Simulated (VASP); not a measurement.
# Y7AlF24 (a cell with a defect) in VASP: single point with PBE

Aim: the single point of Y7AlF24 (a cell with a defect) with PBE.

Program: VASP 6.6.1. These are calculated values, not measurements. Logs are shortened: lines on timing, memory, paths and dates and some standing lists are left out, and cuts for length are marked.

### 1 The cell of the first run

The cell holds a defect, 32 atoms: a = 8.123 Å, b = 7.732 Å, c = 9.371 Å, α = 55.72°, β = 51.86°, γ = 72.42°.

### 2 Single point, PBE

Input file INCAR:

```
SYSTEM = Y7AlF24
PREC = Accurate
ENCUT = 520
EDIFF = 1E-6
ISMEAR = -1
SIGMA = 0.01
LREAL = Auto
LASPH = .TRUE.
NELM = 120
ALGO = Normal
ISIF = 2
LWAVE = .FALSE.
LCHARG = .FALSE.
GGA = PE
NBANDS = 146
GGA_COMPAT = .FALSE.
```

Input file KPOINTS:

```
Automatic mesh
0
G
  3 3 3
  0 0 0
```

Input file POSCAR:

```
Y7AlF24
1.0
    0.0000000000      6.8561960900      4.3553997500
    6.3881841300      0.0000000000      4.3553997500
    6.3881841300      6.8561960900      0.0000000000
Al Y F
1 7 24
Direct
    0.5457521082      0.4323792862      0.2042478918
    0.0200027223      0.8963332860      0.7299972777
    0.9181335384      0.5314005651      0.3339821360
    0.4160178640      0.0335162395      0.8318664616
    0.5915051951      0.9855663386      0.1584948049
    0.1159787883      0.4635327078      0.6340212117
    0.9691499093      0.0986666723      0.2764187712
    0.4735812288      0.5942353527      0.7808500907
    0.3252845660      0.0594785145      0.1109837940
    0.8314113227      0.5304372151      0.6172939721
    0.5300145606      0.3432727070      0.0495135492
    0.0404999483      0.8054163800      0.5223301278
    0.7642478654      0.3704921907      0.3061946572
    0.2602999522      0.8624721324      0.7992262255
    0.3885756122      0.2599485234      0.5367242652
    0.8656486255      0.7724334362      0.0759443132
    0.1594343757      0.4314885071      0.0853390522
    0.6646609478      0.9262619351      0.5905656243
    0.9303572804      0.1627067407      0.8196427196
    0.4668228780      0.6367151963      0.2831771220
    0.5583492180      0.3471897754      0.6863623053
    0.0636376947      0.8419012987      0.1916507820
    0.3241224105      0.0177302811      0.4258775895
    0.7947222920      0.5682802612      0.9552777080
    0.1327060279      0.2291425099      0.9185886773
    0.6390162060      0.7457468745      0.4247154340
    0.7004864508      0.1728008168      0.2199854394
    0.2276698722      0.6182464562      0.7095000517
    0.9507737745      0.1719983101      0.4897000478
    0.4438053428      0.6909347133      0.9857521346
    0.2132757348      0.4352484008      0.3614243878
    0.6740556868      0.9640263750      0.8843513745
```

Potentials or basis: VASP PAW PBE potentials, release 64 (Al, Y_sv, F).

Command:

```console
$ cat potpaw_PBE.64/Al/POTCAR potpaw_PBE.64/Y_sv/POTCAR potpaw_PBE.64/F/POTCAR > POTCAR
$ mpirun -np 1 vasp_std > vasp.out
```

OUTCAR:

```text
SYSTEM = Y7AlF24
   PREC = Accurate
   ENCUT = 520
   EDIFF = 1E-6
   ISMEAR = -1
   LREAL = Auto
   LASPH = .TRUE.
   NELM = 120
   ISIF = 2
   GGA = PE

 ion  position               nearest neighbor table
   1  0.546  0.432  0.204-  24 1.83  20 1.89  11 2.00  27 2.00  15 2.13  31 2.13  30 2.31  13 2.31
                             6 3.42   5 3.60   7 3.81   8 3.81
   2  0.020  0.896  0.730-  23 2.19  16 2.28  32 2.28  29 2.32  14 2.32  28 2.32  12 2.32  19 2.40
                            24 2.50   5 3.62   6 3.68   7 3.87   8 3.87   6 4.17   5 4.22   3 4.28
   3  0.918  0.531  0.334-  13 2.21  22 2.26  10 2.28  16 2.28  17 2.31  29 2.32  26 2.36  31 2.42
                            21 2.60   7 3.55   8 3.66   6 3.76   5 3.92   8 4.13   7 4.23   2 4.28
   4  0.416  0.034  0.832-  30 2.21  21 2.26  25 2.28  32 2.28  18 2.31  14 2.32   9 2.36  15 2.42
                            22 2.60   8 3.55   7 3.66   6 3.76   5 3.92   7 4.13   8 4.23   2 4.28
   5  0.592  0.986  0.158-  23 2.17   9 2.31  26 2.31  32 2.32  16 2.32  27 2.36  11 2.36  19 2.47
                            20 2.51   1 3.60   2 3.62   4 3.92   3 3.92   2 4.22   8 4.28   7 4.28
   6  0.116  0.464  0.634-  19 2.24  12 2.27  28 2.27  31 2.29  15 2.29  10 2.30  25 2.30  20 2.55
                            24 2.88   1 3.42   2 3.68   4 3.76   3 3.76   2 4.17   5 4.35
   7  0.969  0.099  0.276-  18 2.27  29 2.28  13 2.29  22 2.29   9 2.31  25 2.35  27 2.39  12 2.40
                            17 2.45   3 3.55   4 3.66   1 3.81   2 3.87   4 4.13   3 4.23   5 4.28
   8  0.474  0.594  0.781-  17 2.27  14 2.28  30 2.29  21 2.29  26 2.31  10 2.35  11 2.39  28 2.40
                            18 2.45   4 3.55   3 3.66   1 3.81   2 3.87   3 4.13   4 4.23   5 4.28
   9  0.325  0.059  0.111-   7 2.31   5 2.31   4 2.36
  10  0.831  0.530  0.617-   3 2.28   6 2.30   8 2.35
  11  0.530  0.343  0.050-   1 2.00   5 2.36   8 2.39
  12  0.040  0.805  0.522-   6 2.27   2 2.32   7 2.40
  13  0.764  0.370  0.306-   3 2.21   7 2.29   1 2.31
  14  0.260  0.862  0.799-   8 2.28   2 2.32   4 2.32
  15  0.389  0.260  0.537-   1 2.13   6 2.29   4 2.42
  16  0.866  0.772  0.076-   2 2.28   3 2.28   5 2.32
  17  0.159  0.431  0.085-   8 2.27   3 2.31   7 2.45
  18  0.665  0.926  0.591-   7 2.27   4 2.31   8 2.45
  19  0.930  0.163  0.820-   6 2.24   2 2.40   5 2.47
  20  0.467  0.637  0.283-   1 1.89   5 2.51   6 2.55
  21  0.558  0.347  0.686-   4 2.26   8 2.29   3 2.60
  22  0.064  0.842  0.192-   3 2.26   7 2.29   4 2.60
  23  0.324  0.018  0.426-   5 2.17   2 2.19
  24  0.795  0.568  0.955-   1 1.83   2 2.50   6 2.88
  25  0.133  0.229  0.919-   4 2.28   6 2.30   7 2.35
  26  0.639  0.746  0.425-   8 2.31   5 2.31   3 2.36
  27  0.700  0.173  0.220-   1 2.00   5 2.36   7 2.39
  28  0.228  0.618  0.710-   6 2.27   2 2.32   8 2.40
  29  0.951  0.172  0.490-   7 2.28   2 2.32   3 2.32
  30  0.444  0.691  0.986-   4 2.21   8 2.29   1 2.31
  31  0.213  0.435  0.361-   1 2.13   6 2.29   3 2.42
  32  0.674  0.964  0.884-   2 2.28   4 2.28   5 2.32

  LATTYP: Found a face centered orthorhombic cell.
 ALAT       =     8.7107995000
 B/A-ratio  =     1.4667273951
 C/A-ratio  =     1.5741829645

  Lattice vectors:

 A1 = (   6.3881841300,   6.8561960900,   0.0000000000)
 A2 = (   0.0000000000,   6.8561960900,   4.3553997500)
 A3 = (   6.3881841300,   0.0000000000,   4.3553997500)

Analysis of symmetry for initial positions (statically):
=====================================================================
 Subroutine PRICEL returns:
 Original cell was already a primitive cell.

 Routine SETGRP: Setting up the symmetry group for a
 face centered orthorhombic supercell.

 Subroutine GETGRP returns: Found  2 space group operations
 (whereof  1 operations were pure point group operations)
 out of a pool of  8 trial point group operations.

The static configuration has the point symmetry C_1 .
 The point group associated with its full space group is C_1h.

Analysis of symmetry for dynamics (positions and initial velocities):
=====================================================================
 Subroutine PRICEL returns:
 Original cell was already a primitive cell.

 Routine SETGRP: Setting up the symmetry group for a
 face centered orthorhombic supercell.

 Subroutine GETGRP returns: Found  2 space group operations
 (whereof  1 operations were pure point group operations)
 out of a pool of  8 trial point group operations.

The dynamic configuration has the point symmetry C_1 .
 The point group associated with its full space group is C_1h.

 Subroutine INISYM returns: Found  2 space group operations
 (whereof  1 operations are pure point group operations),
[... 91 lines left out ...]
 generate k-points for:    3    3    3

 Generating k-lattice:

  Cartesian coordinates                     Fractional coordinates (reciprocal lattice)
    -0.026089834  0.024308912  0.038266675     0.333333333  0.000000000  0.000000000
     0.026089834 -0.024308912  0.038266675     0.000000000  0.333333333  0.000000000
     0.026089834  0.024308912 -0.038266675     0.000000000  0.000000000  0.333333333

  Length of vectors
     0.052306224  0.052306224  0.052306224

  Shift w.r.t. Gamma in fractional coordinates (k-lattice)
     0.000000000  0.000000000  0.000000000

 Subroutine IBZKPT returns following result:
 ===========================================

 Found     10 irreducible k-points:

 Following reciprocal coordinates:
            Coordinates               Weight
  0.000000  0.000000  0.000000      1.000000
  0.333333 -0.000000  0.000000      4.000000
 -0.000000  0.333333  0.000000      4.000000
  0.333333  0.333333  0.000000      2.000000
 -0.333333  0.333333 -0.000000      4.000000
  0.333333  0.000000  0.333333      2.000000
 -0.333333  0.000000  0.333333      2.000000
 -0.333333  0.333333 -0.333333      2.000000
  0.000000  0.333333  0.333333      2.000000
 -0.333333  0.333333  0.333333      4.000000
   k-points           NKPTS =     10   k-points in BZ     NKDIM =     10   number of bands    NBANDS=    146
   number of dos      NEDOS =    301   number of ions     NIONS =     32
   total plane-waves  NPLWV = 252000
   dimension x,y,z NGX =    60 NGY =   60 NGZ =   70
   dimension x,y,z NGXF=   120 NGYF=  120 NGZF=  140
   ions per type =               1   7  24
   NGX,Y,Z   is equivalent  to a cutoff of  12.28, 12.90, 12.42 a.u.
   NGXF,Y,Z  is equivalent  to a cutoff of  24.56, 25.80, 24.84 a.u.
 SYSTEM =  Y7AlF24
   PREC   = accura    normal or accurate (medium, high low for compatibility)
   ISTART =      0    job   : 0-new  1-cont  2-samecut
   ICHARG =      2    charge: 1-file 2-atom 10-const
   ISPIN  =      1    spin polarized calculation?
   LNONCOLLINEAR =      F non collinear calculations
   LSORBIT =      F    spin-orbit coupling
   LASPH  =      T    aspherical Exc in radial PAW
   ENCUT  =  520.0 eV  38.22 Ry    6.18 a.u.  15.10 14.38 17.42*2*pi/ulx,y,z
   NELM   =    120;   NELMIN=  2; NELMDL= -5     # of ELM steps
   EDIFF  = 0.1E-05   stopping-criterion for ELM
   LREAL  =      T    real-space projection
   EDIFFG = 0.1E-04   stopping-criterion for IOM
   NSW    =      0    number of steps for IOM
   IBRION =     -1    ionic relax: 0-MD 1-quasi-New 2-CG
   NFREE  =      0    steps in history (QN), initial steepest desc. (CG)
   ISIF   =      2    stress and relaxation
   ISYM   =      2    0-nonsym 1-usesym 2-fastsym
   POTIM  = 0.5000    time-step for ionic-motion
   TEBEG  =    0.0;   TEEND  =   0.0 temperature during run
   PSTRESS=    0.0 pullay stress
   NELECT =     248.0000    total number of electrons
   NUPDOWN=      -1.0000    fix difference up-down
   EMIN   =  10.00;   EMAX   =-10.00  energy-range for DOS
   EFERMI =   0.00;   METHOD = LEGACY
   ISMEAR =    -1;   SIGMA  =   0.01  broadening in eV -4-tet -1-fermi 0-gaus
   EFERMI_NEDOS =   21; number of points for ismear=-14 and -15
   IALGO  =     38    algorithm
   IMIX   =      4    mixing-type and parameters
     AMIX     =   0.40;   BMIX     =  1.00
     AMIX_MAG =   1.60;   BMIX_MAG =  1.00
  volume/ion in A,a.u.               =      11.92        80.46
  Fermi-wavevector in a.u.,A,eV,Ry     =   1.418140  2.679896 27.362971  2.011122
  Thomas-Fermi vector in A             =   2.539297
   LORBIT       =      0    0 simple, 1 ext, 2 COOP (PROOUT), +10 PAW based schemes
   GGA     = PE    functional components
   LHFCALC =     F    Hartree Fock is set to
   AEXX    =    0.0000 exact exchange contribution
   IVDW    =     0    specifies the selected vdW correction
   LEPSILON=     F    determine dielectric tensor
   LRPA    =     F    only Hartree local field effects (RPA)
 non-spin polarized calculation
  energy-cutoff  :      520.00
  volume of cell :      381.52
 maximum number of plane-waves:     10295
   NGX = 31   NGY = 29   NGZ = 35

 number of electron     248.0000009 magnetization

 Free energy of the ion-electron system (eV)
  ---------------------------------------------------
  ext. energy  EPLUGINS =         0.00000000
  ---------------------------------------------------
  free energy    TOTEN  =      -219.07176566 eV

  energy without entropy =     -219.07176566  energy(sigma->0) =     -219.07176566

 E-fermi :   0.1569     XC(G=0): -10.4562

 val. band max:       -0.0930491651   @ k =  -0.3333   0.0000   0.3333
 cond. band min:       6.8299425258   @ k =   0.0000   0.0000   0.0000
 fundamental gap:      6.9229916909
 Fermi energy:         0.1569434516

 k-point     1 :       0.0000    0.0000    0.0000
  band No.  band energies     occupation
      1     -39.3392      2.00000
      2     -39.2553      2.00000
      3     -39.2278      2.00000
      4     -39.2208      2.00000
      5     -39.1197      2.00000
      6     -39.1187      2.00000
[... 1379 lines left out ...]
    135       8.1424      0.00000
    136       8.1876      0.00000
 [bands above 136 left out]

------------------------ aborting loop because EDIFF is reached ----------------------------------------

  FORCE on cell =-STRESS in cart. coord.  units (eV):
  Direction    XX          YY          ZZ          XY          YZ          ZX
  --------------------------------------------------------------------------------------
  -------------------------------------------------------------------------------------
  Total       -4.6201466      3.5356929      8.0357730      0.0000000      0.0000000      4.3173336
  in kB      -19.4020522     14.8479483     33.7457878      0.0000000      0.0000000     18.1304055
  external PRESSURE =       9.7305613 kB  Pullay stress =       0.0000000 kB

 VOLUME and BASIS-vectors are now :
 -----------------------------------------------------------------------------
  energy-cutoff  :      520.00
  volume of cell :      381.52
      direct lattice vectors                 reciprocal lattice vectors
     0.000000000  6.856196090  4.355399750    -0.078269503  0.072926736  0.114800025
     6.388184130  0.000000000  4.355399750     0.078269503 -0.072926736  0.114800025
     6.388184130  6.856196090  0.000000000     0.078269503  0.072926736 -0.114800025

 POSITION                                       TOTAL-FORCE (eV/Angst)
 -----------------------------------------------------------------------------------
      4.06689      5.14215      4.26015         0.003637     -0.000000     -0.026373
     10.38930      5.14215      3.99101         0.008326     -0.000000     -0.006191
      5.52822      8.58475      6.31330        -0.001225      0.004369      0.004969
      5.52822      8.55574      1.95790        -0.001225     -0.004369      0.004969
      7.30847      5.14215      6.86878        -0.008187     -0.000000     -0.001461
      7.01138      5.14215      2.52400         0.027503     -0.000000     -0.001959
[... 24 lines left out ...]
      5.08929      3.94026      2.82458        -0.006827     -0.001921      0.001596
     11.80778     10.68474      7.13450        -0.002852     -0.005421     -0.000707
 -----------------------------------------------------------------------------------
    total drift:                                0.002595      0.000192     -0.007330

  FREE ENERGIE OF THE ION-ELECTRON SYSTEM (eV)
  ---------------------------------------------------
  free  energy   TOTEN  =      -219.0717656644 eV

  energy  without entropy=     -219.0717656644  energy(sigma->0) =     -219.07176566
```

It took 51 min on 1 thread of Intel Xeon 8259CL, shared host; peak memory 0.78 GiB.

Results:

- Free energy: -219.0718 eV
- Pressure: 1.0 GPa
- Largest force: 0.036 eV/Å
- Band gap on the k mesh: 6.92 eV

Forces in eV/Å, atoms in the order of the input:
```
Al   0.004  0.000 -0.026
Y    0.008  0.000 -0.006
Y   -0.001  0.004  0.005
Y   -0.001 -0.004  0.005
Y   -0.008  0.000 -0.001
Y    0.028  0.000 -0.002
Y   -0.010 -0.004 -0.005
Y   -0.010  0.004 -0.005
F    0.003 -0.001  0.000
F    0.002  0.003 -0.002
F   -0.003 -0.007  0.001
F   -0.002 -0.007  0.005
F    0.000 -0.017 -0.008
F    0.002 -0.006  0.000
F   -0.007  0.002  0.002
F   -0.003  0.005 -0.001
F   -0.004  0.000  0.001
F   -0.004  0.000  0.001
F    0.002  0.000 -0.007
F    0.024  0.000  0.007
F   -0.002  0.000  0.002
F   -0.002  0.000  0.002
F    0.005  0.000  0.002
F   -0.016  0.000  0.032
F    0.002 -0.003 -0.002
F    0.003  0.001  0.000
F   -0.003  0.007  0.001
F   -0.002  0.007  0.005
F    0.002  0.006  0.000
F    0.000  0.017 -0.008
F   -0.007 -0.002  0.002
F   -0.003 -0.005 -0.001
```
